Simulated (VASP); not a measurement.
Here is a VASP 6.6.1 calculation.

The input INCAR:

```
PREC     = Accurate       # precision mode
ENCUT    = 690            # plane-wave cutoff, eV
EDIFF    = 1E-6           # SCF threshold, eV
ISMEAR   = -1             # smearing method
SIGMA    = 0.05           # smearing width, eV
LREAL    = False          # projectors in reciprocal space
LASPH    = True           # aspherical terms in the spheres
NELM     = 200            # most SCF steps
ALGO     = Normal         # electronic algorithm
ISIF     = 2              # what is computed and relaxed
LWAVE    = False          # write WAVECAR
LCHARG   = True           # write CHGCAR
ISPIN    = 2              # spin polarisation
MAGMOM   = 4              # initial moments
LORBIT   = 11             # projections on sites
NUPDOWN  = 4.0            # fixed moment
LMAXMIX  = 4              # l up to which the mixer works
GGA      = PE             # functional
LELF     = True           # ELF
LVHAR    = True         
NBANDS   = 18             # bands
GGA_COMPAT= False
```

KPOINTS

```
Automatic mesh
0
Gamma
  11 11 11
```

The input POSCAR:

```
Co
1.0
   -1.4145745000      1.3929095500      1.3921574700
    1.4429802800     -1.3751271500      1.4027808400
    1.4112696000      1.3718222500     -1.3743750600
Co
1
Direct
    0.0000000000      0.0000000000      0.0000000000
```

Potentials or basis: VASP PAW PBE potentials, release 64 (Co_sv).

Command:

```console
$ cat potpaw_PBE.64/Co_sv/POTCAR > POTCAR
$ mpirun -np 1 vasp_std > vasp.out
```

**Question.** Predict the pressure.

**Answer.** 101.2 GPa.

Stress tensor (GPa, compression positive):
```
104.15  -0.03  -1.35
 -0.03  99.29  -0.32
 -1.35  -0.32 100.17
```

Caveat: the cell stands under pressure; the total moment is fixed, so each spin has its own Fermi level and the state may be an excited one.

Time and hardware: the PBE single point behind this took 2.3 min of wall time on one MPI rank of Intel Xeon 6975P-C (Granite Rapids). The host was shared, so the time is rough.
